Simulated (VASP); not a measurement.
Set up this calculation in VASP 6.6.1, as the native input.

* Task: single point
* Functional: PBE
* Potentials or basis: VASP PAW PBE potentials, release 64 (In_d, As)
* Cutoff: 500 eV
* k mesh: 3 × 3 × 3
* Occupations: gaussian, width 0.1 eV
* Spin: no spin polarisation
* Dipole correction: no
* Further INCAR settings: ALGO = Normal; EDIFF = 1e-06; NBANDS = 50

The structure of In6As lies in POSCAR:

```
In6As
1.0
    4.8069603950      2.7752998780      2.3827964362
   -4.8069603950      2.7752998780      2.3827964362
    0.0000000000     -5.5505997561      2.3827964362
In As
6 1
Direct
    0.5154745597      0.2716003492      0.1011840535
    0.4845254403      0.7283996508      0.8988159465
    0.2716003492      0.1011840535      0.5154745597
    0.7283996508      0.8988159465      0.4845254403
    0.8988159465      0.4845254403      0.7283996508
    0.1011840535      0.5154745597      0.2716003492
    0.0000000000      0.0000000000      0.0000000000
```

These files were run (other wordings do the same):

INCAR

```
SYSTEM = In6As
PREC = Accurate ; ENCUT = 500
EDIFF = 1E-6 ; ISMEAR = 0
SIGMA = 0.1 ; LREAL = .FALSE.
LASPH = .TRUE. ; NELM = 120
ALGO = Normal ; ISIF = 2
LWAVE = .FALSE. ; LCHARG = .TRUE.
GGA = PE ; LELF = .TRUE.
LVHAR = .TRUE. ; NBANDS = 50
GGA_COMPAT = .FALSE.
```

KPOINTS

```
Automatic mesh
0
G
  3 3 3
  0 0 0
```

Potentials or basis: VASP PAW PBE potentials, release 64 (In_d, As).

The run is started by

```bash
$ cat potpaw_PBE.64/In_d/POTCAR potpaw_PBE.64/As/POTCAR > POTCAR
$ mpirun -np 1 vasp_std > vasp.out
```

It gave:

- Pressure: 0.3 GPa
- Largest force: 0.065 eV/Å
- Band gap on the k mesh: zero (an odd number of electrons rules out a gap without spin polarisation)

Caveat: the k points lie up to 0.39 Å⁻¹ apart, too coarse for converged energies and pressures of a metal; spin-orbit coupling is left out, which moves the levels of the heavy elements.

It used 62 s of CPU time on 1 thread of Intel(R) Xeon(R) Processor (Emerald Rapids), on a shared host.
